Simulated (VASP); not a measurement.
# Si6C in VASP: further runs

Runs on Si6C. Level: PBE. Tasks: single point.

Everything below comes from runs of VASP 6.6.1. Logs are shortened: lines on timing, memory, paths and dates and some standing lists are left out, and cuts for length are marked.

## (1) The cell of the first run

Symmetry: Fm-3m, No. 225, cubic system. The conventional cell has a = 7.749 Å, b = 7.749 Å, c = 7.749 Å, α = 90.00°, β = 90.00°, γ = 90.00°. Within 2.8 Å of Si (site symmetry 4mm) lie 1 C at 2.12 Å and 4 Si at 2.49 Å. C (site symmetry m-3m) has 6 Si at 2.12 Å within 2.8 Å.

The cell was generated, and may not be a known phase.

## (2) Single point, PBE

Input file INCAR:

```
SYSTEM = Si6C
PREC = Accurate
ENCUT = 600
EDIFF = 1E-6
ISMEAR = 0
SIGMA = 0.2
LREAL = .False.
LASPH = .True.
NELM = 120
ALGO = Normal
ISIF = 2
LWAVE = .False.
LCHARG = .False.
GGA = PE
NBANDS = 23
GGA_COMPAT = .False.
```

Input file KPOINTS:

```
Automatic mesh
0
Gamma
  4 4 4
  0 0 0
```

Input file POSCAR:

```
Si6C
1.0
    0.0000000000      3.8744346364      3.8744346364
    3.8744346364      0.0000000000      3.8744346364
    3.8744346364      3.8744346364      0.0000000000
Si C
6 1
Direct
    0.2730559111      0.7269440889      0.7269440889
    0.7269440889      0.2730559111      0.2730559111
    0.7269440889      0.2730559111      0.7269440889
    0.2730559111      0.7269440889      0.2730559111
    0.7269440889      0.7269440889      0.2730559111
    0.2730559111      0.2730559111      0.7269440889
    0.0000000000      0.0000000000      0.0000000000
```

Potentials or basis: VASP PAW PBE potentials, release 64 (Si, C).

Started as:

```
$ cat potpaw_PBE.64/Si/POTCAR potpaw_PBE.64/C/POTCAR > POTCAR
$ mpirun -np 1 vasp_std > vasp.out
```

OUTCAR:

```text
SYSTEM = Si6C
   PREC = Accurate
   ENCUT = 600
   EDIFF = 1E-6
   ISMEAR = 0
   LREAL = .False.
   LASPH = .True.
   NELM = 120
   ISIF = 2
   GGA = PE

 ion  position               nearest neighbor table
   1  0.273  0.727  0.727-   7 2.12   4 2.49   5 2.49   6 2.49   3 2.49   4 2.99   6 2.99   3 2.99
                             5 2.99
   2  0.727  0.273  0.273-   7 2.12   4 2.49   5 2.49   6 2.49   3 2.49   4 2.99   6 2.99   3 2.99
                             5 2.99
   3  0.727  0.273  0.727-   7 2.12   2 2.49   5 2.49   6 2.49   1 2.49   2 2.99   6 2.99   1 2.99
                             5 2.99
   4  0.273  0.727  0.273-   7 2.12   2 2.49   5 2.49   6 2.49   1 2.49   6 2.99   1 2.99   2 2.99
                             5 2.99
   5  0.727  0.727  0.273-   7 2.12   2 2.49   3 2.49   4 2.49   1 2.49   1 2.99   2 2.99   3 2.99
                             4 2.99
   6  0.273  0.273  0.727-   7 2.12   2 2.49   3 2.49   4 2.49   1 2.49   4 2.99   1 2.99   2 2.99
                             3 2.99
   7  0.000  0.000  0.000-   1 2.12   2 2.12   3 2.12   4 2.12   5 2.12   6 2.12

  LATTYP: Found a face centered cubic cell.
 ALAT       =     7.7488692728

  Lattice vectors:

 A1 = (   0.0000000000,   3.8744346364,   3.8744346364)
 A2 = (   3.8744346364,   0.0000000000,   3.8744346364)
 A3 = (   3.8744346364,   3.8744346364,   0.0000000000)

Analysis of symmetry for initial positions (statically):
=====================================================================
 Subroutine PRICEL returns:
 Original cell was already a primitive cell.

 Routine SETGRP: Setting up the symmetry group for a
 face centered cubic supercell.

 Subroutine GETGRP returns: Found 48 space group operations
 (whereof 48 operations were pure point group operations)
 out of a pool of 48 trial point group operations.

The static configuration has the point symmetry O_h .

Analysis of symmetry for dynamics (positions and initial velocities):
=====================================================================
 Subroutine PRICEL returns:
 Original cell was already a primitive cell.

 Routine SETGRP: Setting up the symmetry group for a
 face centered cubic supercell.

 Subroutine GETGRP returns: Found 48 space group operations
 (whereof 48 operations were pure point group operations)
 out of a pool of 48 trial point group operations.

The dynamic configuration has the point symmetry O_h .

 Subroutine INISYM returns: Found 48 space group operations
 (whereof 48 operations are pure point group operations),
 and found     1 'primitive' translations

----------------------------------------------------------------------------------------

                                     Primitive cell

  volume of cell :     116.3202

  direct lattice vectors                    reciprocal lattice vectors
     0.000000000  3.874434636  3.874434636    -0.129051087  0.129051087  0.129051087
     3.874434636  0.000000000  3.874434636     0.129051087 -0.129051087  0.129051087
     3.874434636  3.874434636  0.000000000     0.129051087  0.129051087 -0.129051087

  length of vectors
     5.479278009  5.479278009  5.479278009     0.223523039  0.223523039  0.223523039

  position of ions in fractional coordinates (direct lattice)
     0.273055911  0.726944089  0.726944089
     0.726944089  0.273055911  0.273055911
     0.726944089  0.273055911  0.726944089
     0.273055911  0.726944089  0.273055911
     0.726944089  0.726944089  0.273055911
     0.273055911  0.273055911  0.726944089
     0.000000000  0.000000000  0.000000000

  ion indices of the primitive-cell ions
   primitive index   ion index
                 1           1
                 2           2
                 3           3
                 4           4
                 5           5
                 6           6
                 7           7

----------------------------------------------------------------------------------------

 KPOINTS: Automatic mesh

Automatic generation of k-mesh.
 Grid dimensions read from file:
 generate k-points for:    4    4    4

 Generating k-lattice:

  Cartesian coordinates                     Fractional coordinates (reciprocal lattice)
    -0.032262772  0.032262772  0.032262772     0.250000000  0.000000000  0.000000000
     0.032262772 -0.032262772  0.032262772     0.000000000  0.250000000  0.000000000
     0.032262772  0.032262772 -0.032262772     0.000000000  0.000000000  0.250000000

  Length of vectors
     0.055880760  0.055880760  0.055880760

  Shift w.r.t. Gamma in fractional coordinates (k-lattice)
     0.000000000  0.000000000  0.000000000

 Subroutine IBZKPT returns following result:
 ===========================================

 Found      8 irreducible k-points:

 Following reciprocal coordinates:
            Coordinates               Weight
  0.000000  0.000000  0.000000      1.000000
  0.250000  0.000000  0.000000      8.000000
  0.500000  0.000000  0.000000      4.000000
  0.250000  0.250000  0.000000      6.000000
  0.500000  0.250000  0.000000     24.000000
 -0.250000  0.250000  0.000000     12.000000
  0.500000  0.500000  0.000000      3.000000
 -0.250000  0.500000  0.250000      6.000000
   k-points           NKPTS =      8   k-points in BZ     NKDIM =      8   number of bands    NBANDS=     23
   number of dos      NEDOS =    301   number of ions     NIONS =      7
   total plane-waves  NPLWV = 110592
   dimension x,y,z NGX =    48 NGY =   48 NGZ =   48
   dimension x,y,z NGXF=    96 NGYF=   96 NGZF=   96
   ions per type =               6   1
   NGX,Y,Z   is equivalent  to a cutoff of  14.56, 14.56, 14.56 a.u.
   NGXF,Y,Z  is equivalent  to a cutoff of  29.13, 29.13, 29.13 a.u.
 SYSTEM =  Si6C
   PREC   = accura    normal or accurate (medium, high low for compatibility)
   ISTART =      0    job   : 0-new  1-cont  2-samecut
   ICHARG =      2    charge: 1-file 2-atom 10-const
   ISPIN  =      1    spin polarized calculation?
   LNONCOLLINEAR =      F non collinear calculations
   LSORBIT =      F    spin-orbit coupling
   LASPH  =      T    aspherical Exc in radial PAW
   ENCUT  =  600.0 eV  44.10 Ry    6.64 a.u.  10.94 10.94 10.94*2*pi/ulx,y,z
   NELM   =    120;   NELMIN=  2; NELMDL= -5     # of ELM steps
   EDIFF  = 0.1E-05   stopping-criterion for ELM
   LREAL  =      F    real-space projection
   EDIFFG = 0.1E-04   stopping-criterion for IOM
   NSW    =      0    number of steps for IOM
   IBRION =     -1    ionic relax: 0-MD 1-quasi-New 2-CG
   NFREE  =      0    steps in history (QN), initial steepest desc. (CG)
   ISIF   =      2    stress and relaxation
   ISYM   =      2    0-nonsym 1-usesym 2-fastsym
   POTIM  = 0.5000    time-step for ionic-motion
   TEBEG  =    0.0;   TEEND  =   0.0 temperature during run
   PSTRESS=    0.0 pullay stress
   NELECT =      28.0000    total number of electrons
   NUPDOWN=      -1.0000    fix difference up-down
   EMIN   =  10.00;   EMAX   =-10.00  energy-range for DOS
   EFERMI =   0.00;   METHOD = LEGACY
   ISMEAR =     0;   SIGMA  =   0.20  broadening in eV -4-tet -1-fermi 0-gaus
   EFERMI_NEDOS =   21; number of points for ismear=-14 and -15
   IALGO  =     38    algorithm
   IMIX   =      4    mixing-type and parameters
     AMIX     =   0.40;   BMIX     =  1.00
     AMIX_MAG =   1.60;   BMIX_MAG =  1.00
  volume/ion in A,a.u.               =      16.62       112.14
  Fermi-wavevector in a.u.,A,eV,Ry     =   1.018378  1.924456 14.110528  1.037095
  Thomas-Fermi vector in A             =   2.151833
   LORBIT       =      0    0 simple, 1 ext, 2 COOP (PROOUT), +10 PAW based schemes
   GGA     = PE    functional components
   LHFCALC =     F    Hartree Fock is set to
   AEXX    =    0.0000 exact exchange contribution
   IVDW    =     0    specifies the selected vdW correction
   LEPSILON=     F    determine dielectric tensor
   LRPA    =     F    only Hartree local field effects (RPA)
 non-spin polarized calculation
 Gauss-broadening in eV      SIGMA  =   0.20
  energy-cutoff  :      600.00
  volume of cell :      116.32
 maximum number of plane-waves:      3895
 NGX is ok and might be reduce to    48

 number of electron      28.0000000 magnetization

 Free energy of the ion-electron system (eV)
  ---------------------------------------------------
  ext. energy  EPLUGINS =         0.00000000
  ---------------------------------------------------
  free energy    TOTEN  =       -35.35146222 eV

  energy without entropy =      -35.33018761  energy(sigma->0) =      -35.34082492

 E-fermi :   7.2595     XC(G=0): -10.0840

 val. band max:        7.0772097341   @ k =   0.5000   0.0000   0.0000
 cond. band min:       7.5222755246   @ k =   0.5000   0.2500   0.0000
 fundamental gap:      0.4450657906
 Fermi energy:         7.2595222767

 k-point     1 :       0.0000    0.0000    0.0000
  band No.  band energies     occupation
      1      -7.5423      2.00000
      2      -4.0037      2.00000
      3      -1.0450      2.00000
      4      -1.0450      2.00000
      5      -1.0450      2.00000
      6       1.7352      2.00000
[... 15 lines left out ...]
     22      13.0146      0.00000
     23      13.0146      0.00000

 k-point     2 :       0.2500    0.0000    0.0000
  band No.  band energies     occupation
      1      -7.2874      2.00000
      2      -4.5862      2.00000
      3      -0.9536      2.00000
      4      -0.9536      2.00000
      5      -0.8676      2.00000
      6       0.6508      2.00000
[... 15 lines left out ...]
     22      11.7739      0.00000
     23      12.8797      0.00000
[... 128 lines left out ...]
     22      11.7324      0.00000
     23      12.5731      0.00000

 k-point     8 :      -0.2500    0.5000    0.2500
  band No.  band energies     occupation
      1      -6.7873      2.00000
      2      -4.9070      2.00000
      3      -2.4255      2.00000
      4      -2.4255      2.00000
      5      -0.2697      2.00000
      6      -0.2059      2.00000
[... 15 lines left out ...]
     22      11.5891      0.00000
     23      12.2405      0.00000

------------------------ aborting loop because EDIFF is reached ----------------------------------------

  FORCE on cell =-STRESS in cart. coord.  units (eV):
  Direction    XX          YY          ZZ          XY          YZ          ZX
  --------------------------------------------------------------------------------------
  -------------------------------------------------------------------------------------
  Total        0.1686899      0.1686899      0.1686899      0.0000000      0.0000000     -0.0000000
  in kB        2.3235099      2.3235099      2.3235099      0.0000000      0.0000000     -0.0000000
  external PRESSURE =       2.3235099 kB  Pullay stress =       0.0000000 kB

 VOLUME and BASIS-vectors are now :
 -----------------------------------------------------------------------------
  energy-cutoff  :      600.00
  volume of cell :      116.32
      direct lattice vectors                 reciprocal lattice vectors
     0.000000000  3.874434636  3.874434636    -0.129051087  0.129051087  0.129051087
     3.874434636  0.000000000  3.874434636     0.129051087 -0.129051087  0.129051087
     3.874434636  3.874434636  0.000000000     0.129051087  0.129051087 -0.129051087

 POSITION                                       TOTAL-FORCE (eV/Angst)
 -----------------------------------------------------------------------------------
      5.63299      3.87443      3.87443         0.007053      0.000000      0.000000
      2.11587      3.87443      3.87443        -0.007053      0.000000      0.000000
      3.87443      5.63299      3.87443        -0.000000      0.007053      0.000000
      3.87443      2.11587      3.87443        -0.000000     -0.007053      0.000000
      3.87443      3.87443      5.63299        -0.000000      0.000000      0.007053
      3.87443      3.87443      2.11587        -0.000000      0.000000     -0.007053
      0.00000      0.00000      0.00000        -0.000000      0.000000     -0.000000
 -----------------------------------------------------------------------------------
    total drift:                                0.000000     -0.000000     -0.000000

  FREE ENERGIE OF THE ION-ELECTRON SYSTEM (eV)
  ---------------------------------------------------
  free  energy   TOTEN  =       -35.3514622239 eV

  energy  without entropy=      -35.3301876121  energy(sigma->0) =      -35.34082492
```

It took 50 s on 1 thread of Intel Xeon (Emerald Rapids), shared host; peak memory 0.3 GiB.

Results:

- Free energy: -35.3515 eV
- Pressure: 0.2 GPa
- Largest force: 0.007 eV/Å
- Band gap on the k mesh: zero (bands 14 and 15 overlap by 0.75 eV)

Forces on the atoms (eV/Å):
```
Si   0.007  0.000  0.000
Si  -0.007  0.000  0.000
Si   0.000  0.007  0.000
Si   0.000 -0.007  0.000
Si   0.000  0.000  0.007
Si   0.000  0.000 -0.007
C    0.000  0.000  0.000
```

Caveat: semilocal functionals underestimate gaps, and a narrow one can read as zero.

## (3) Single point, PBE

This run uses another cell than the first one, of 14.06 Å³/atom.

Input file INCAR:

```
  PREC = Accurate
  ENCUT = 600
  EDIFF = 1E-6
  ISMEAR = 0
  SIGMA = 0.2
  LREAL = False
  LASPH = True
  NELM = 120
  ALGO = Normal
  ISIF = 2
  LWAVE = False
  LCHARG = False
  GGA = PE
  NBANDS = 23
  GGA_COMPAT = False
```

Input file KPOINTS:

```
regular mesh
0
Gamma
  4 4 4
```

Input file POSCAR:

```
Si6C
1.0
    0.0000000000      3.6641972488      3.6641972488
    3.6641972488      0.0000000000      3.6641972488
    3.6641972488      3.6641972488      0.0000000000
Si C
6 1
Direct
   -0.0000141833      0.5000141833      0.5000141833
    0.5000141833     -0.0000141833     -0.0000141833
    0.5000141833     -0.0000141833      0.5000141833
   -0.0000141833      0.5000141833     -0.0000141833
    0.5000141833      0.5000141833     -0.0000141833
   -0.0000141833     -0.0000141833      0.5000141833
    0.5000000000      0.5000000000      0.5000000000
```

Potentials or basis: VASP PAW PBE potentials, release 64 (Si, C).

Started as:

```
$ cat potpaw_PBE.64/Si/POTCAR potpaw_PBE.64/C/POTCAR > POTCAR
$ mpirun -np 1 vasp_std > vasp.out
```

Run time: 50 s. Hardware: 1 thread of Intel Xeon (Emerald Rapids), shared host; peak memory 0.24 GiB.

The run converged. Its results:

* Free energy: -34.8062 eV
* Pressure: 0.4 GPa
* Band gap on the k mesh: zero (bands 14 and 15 overlap by 0.12 eV)

Levels at points of the mesh, in eV from the Fermi level:
| k point | band 10 | band 11 | band 12 | band 13 | band 14 | band 15 | band 16 | band 17 | band 18 | band 19 |
| --- | --- | --- | --- | --- | --- | --- | --- | --- | --- | --- |
| (0.00, 0.00, 0.00) | -4.33 | -4.33 | -4.33 | -3.35 | -3.35 | 0.38 | 2.68 | 2.68 | 2.68 | 4.68 |
| (0.50, 0.00, 0.00) | -2.75 | -2.75 | -2.01 | -1.68 | -1.68 | 1.05 | 1.37 | 2.48 | 2.48 | 2.90 |
| (0.50, 0.50, 0.00) | -2.30 | -2.30 | -2.23 | -1.37 | -0.80 | -0.15 | 0.41 | 0.41 | 1.15 | 1.69 |

Caveat: the k points lie up to 0.37 Å⁻¹ apart; semilocal functionals underestimate gaps, and a narrow one can read as zero.

## (4) Single point, PBE

This run uses another cell than the first one, of 16.67 Å³/atom.

Input file INCAR:

```
PREC     = Accurate       # precision mode
ENCUT    = 600            # plane-wave cutoff, eV
EDIFF    = 1E-6           # SCF threshold, eV
ISMEAR   = 0              # smearing method
SIGMA    = 0.2            # smearing width, eV
LREAL    = False          # projectors in reciprocal space
LASPH    = True           # aspherical terms in the spheres
NELM     = 120            # most SCF steps
ALGO     = Normal         # electronic algorithm
ISIF     = 2              # what is computed and relaxed
LWAVE    = False          # write WAVECAR
LCHARG   = True           # write CHGCAR
GGA      = PE             # functional
LELF     = True           # ELF
LVHAR    = True         
NBANDS   = 23             # bands
GGA_COMPAT= False
```

KPOINTS is that of step 3.

Input file POSCAR:

```
Si6C
1.0
    0.0000000000      3.8787383325      3.8787383325
    3.8787383325      0.0000000000      3.8787383325
    3.8787383325      3.8787383325      0.0000000000
Si C
6 1
Direct
    0.2270066644      0.7729933356      0.7729933356
    0.7729933356      0.2270066644      0.2270066644
    0.7729933356      0.2270066644      0.7729933356
    0.2270066644      0.7729933356      0.2270066644
    0.7729933356      0.7729933356      0.2270066644
    0.2270066644      0.2270066644      0.7729933356
    0.5000000000      0.5000000000      0.5000000000
```

Started as:

```
$ cat potpaw_PBE.64/Si/POTCAR potpaw_PBE.64/C/POTCAR > POTCAR
$ mpirun -np 1 vasp_std > vasp.out
```

It took 39 s on 1 thread of Intel Xeon (Emerald Rapids), shared host; peak memory 0.3 GiB.

It converged, with:

* Free energy: -35.3517 eV
* Pressure: -0.1 GPa
* Largest force: 0.015 eV/Å
* Band gap on the k mesh: zero (bands 14 and 15 overlap by 0.74 eV)

Forces in eV/Å, atoms in the order of the input:
```
Si   0.015  0.000  0.000
Si  -0.015  0.000  0.000
Si   0.000  0.015  0.000
Si   0.000 -0.015  0.000
Si   0.000  0.000  0.015
Si   0.000  0.000 -0.015
C    0.000  0.000  0.000
```

Levels at points of the mesh, in eV from the Fermi level:
```tsv
k point	band 11	band 12	band 13	band 14	band 15	band 16	band 17	band 18
(0.00, 0.00, 0.00)	-4.31	-3.68	-3.68	-2.69	1.35	3.57	3.57	3.57
(0.50, 0.00, 0.00)	-2.34	-0.80	-0.80	-0.19	0.59	0.59	1.21	1.21
(0.50, 0.50, 0.00)	-2.59	-1.02	-1.00	-1.00	0.45	1.32	1.32	1.59
```

Caveat: semilocal functionals underestimate gaps, and a narrow one can read as zero.

## (5) The runs side by side

| cell | gap on the mesh (eV) | pressure (GPa) | largest force (eV/Å) |
| --- | --- | --- | --- |
| a = 5.479 Å, angles 60.0°, 7 atoms, atomic positions A | none | 0.2 | 0.01 |
| a = 5.182 Å, angles 60.0°, 7 atoms, atomic positions B | none | 0.4 | - |
| a = 5.485 Å, angles 60.0°, 7 atoms, atomic positions A | none | -0.1 | 0.02 |

Alike in all rows: task single point; level PBE; potentials or basis VASP PAW PBE potentials, release 64 (Si, C); no spin polarisation; k mesh 4 × 4 × 4; cutoff (eV) 600; smearing gaussian 0.2 eV.

Caveats: some runs use coarse meshes; semilocal functionals underestimate gaps, and a narrow one can read as zero.

Total energies depend on the potentials used, so only differences within one code and one set of settings carry meaning.

The gap in the log of VASP goes by the Fermi energy; the results here count the filled bands.